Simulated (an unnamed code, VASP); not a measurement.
## Two plane-wave programs on Sn

```
Sn
1.0
    -3.07245    3.07245    1.59930
     3.07245   -3.07245    1.59930
     3.07245    3.07245   -1.59930
Sn
2
Direct
  0.75000 0.25000 0.50000
  0.00000 0.00000 0.00000
```

Change from the starting cell: strain +0.0450 x Voigt [1, 1, 0, 0, 0, 0], atoms carried along.

Alike in both runs: task single point; functional r2SCAN; k mesh 16 × 16 × 16; occupations gaussian, width 0.15 eV; no spin polarisation.

```csv
,VASP,unnamed code
version,VASP 6.6.1,unnamed code
potentials or method,"VASP PAW PBE potentials, release 64 (Sn_d)","scalar-relativistic, plane waves, PAW"
plane-wave cutoff (eV),520,500
valence electrons in the cell,28,28
```

```csv
,VASP,unnamed code,unnamed code less VASP
gap on the k mesh at the Fermi level (eV),none,none,-
pressure (GPa),-3.9,-3.9,+0.04
"traceless stress, the component that is largest in VASP (GPa)",1.41,1.41,-0.007
```

VASP's potentials were made for PBE, not for r2SCAN. A gap of «none» marks a metal or a gap that the smearing closes.

How long it took:

- unnamed code: 69 s of wall time on 1 thread of an Intel Xeon at 2.5 GHz (Skylake/Cascade Lake), started by `dft run input.yaml --threads 1 --pin off --max-ram 2560MiB --backend cpu --events-out ev --progress --plain --runs-dir out`.

Each run was timed once on a host shared with other jobs, which can slow it. A time includes anything else that the run computed. The unnamed code was a development build. These times show the scale of the cost.
